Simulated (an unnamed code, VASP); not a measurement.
**One calculation of AlAg, two programs**

```
CELL_PARAMETERS angstrom
2.92639 0.00000 0.00000
-1.46319 2.53433 0.00000
0.00000 0.00000 4.42760
ATOMIC_POSITIONS crystal
Al 0.99490 0.97116 0.50883
Ag 0.67127 0.28524 0.00486
```

Alike in both runs: task single point; functional LDA; k mesh 7 × 7 × 4; occupations fermi-dirac, width 0.1 eV; no spin polarisation.

|  | VASP | unnamed code |
| --- | --- | --- |
| version | VASP 6.6.1 | unnamed code |
| potentials or method | VASP PAW LDA potentials, release 64 (Al, Ag) | plane waves, PAW |
| plane-wave cutoff (eV) | 520 | 420 |
| valence electrons in the cell | 14 | 22 |

```tsv
	VASP	unnamed code	unnamed code less VASP
rms of the force components (eV/Å)	0.071	0.070	-0.0010
```

LDA's correlation is that of Perdew and Zunger in VASP and of Perdew and Wang (1992) in the unnamed code. Atom by atom the forces differ by 0.001 eV/Å (rms over components). VASP's potentials hold 14 valence electrons a cell and the unnamed code's 22, so a difference there can come from the potentials and not from the codes.
